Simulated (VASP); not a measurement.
Ag4Cl:

```
Ag Cl
1.0
    -2.99912    2.99912    2.99912
     2.99912   -2.99912    2.99912
     2.99912    2.99912   -2.99912
Ag Cl
4 1
Direct
  0.00000 0.00000 0.50000
  0.00000 0.50000 0.00000
  0.50000 0.00000 0.00000
  0.50000 0.50000 0.50000
  0.00000 0.00000 0.00000
```

The cell was generated, and may not be a known phase.

| Property | Result |
| --- | --- |
| Program | VASP 6.6.1 |
| Task | relaxation of cell and atoms |
| Functional | PBE |
| Potentials or basis | VASP PAW PBE potentials, release 64 (Ag, Cl) |
| Cutoff | 500 eV |
| k mesh | 4 × 4 × 4 |
| Occupations | gaussian, width 0.1 eV |
| Spin | no spin polarisation |

At the start: pressure 4.3 GPa; volume 21.58 Å³/atom.

Problem. How do energy, volume and symmetry change on relaxing?

Solution. Over 3 steps the energy falls by 24.6 meV/atom and the volume is 23.64 Å³/atom (+9.5 %); space group Im-3m (No. 229, to 0.1 Å) before and after.

The path:
| step | energy change (eV) | largest force (eV/Å) | pressure (GPa) | volume (Å³) |
| --- | --- | --- | --- | --- |
| 1 | 0.0000 | 0.0000 | 4.27 | 107.91 |
| 2 | -0.1221 | 0.0000 | 0.31 | 117.14 |
| 3 | -0.1230 | 0.0000 | -0.02 | 118.19 |

Final structure:
```
Ag Cl
1.0
    -3.09154    3.09154    3.09154
     3.09154   -3.09154    3.09154
     3.09154    3.09154   -3.09154
Ag Cl
4 1
Direct
  0.00000 0.00000 0.50000
  0.00000 0.50000 0.00000
  0.50000 0.00000 0.00000
  0.50000 0.50000 0.50000
  0.00000 0.00000 0.00000
```

Caveat: the k points lie up to 0.36 Å⁻¹ apart in the final cell, too coarse for converged energies and pressures of a metal.

Timing: the PBE cell relaxation behind this (5 atoms in its input) needed 2.4 min of wall time on one MPI rank of Intel Xeon 8481C. Launch command: `mpirun -np 1 vasp_std > vasp.out`. The host was shared with other jobs, which can slow a run.
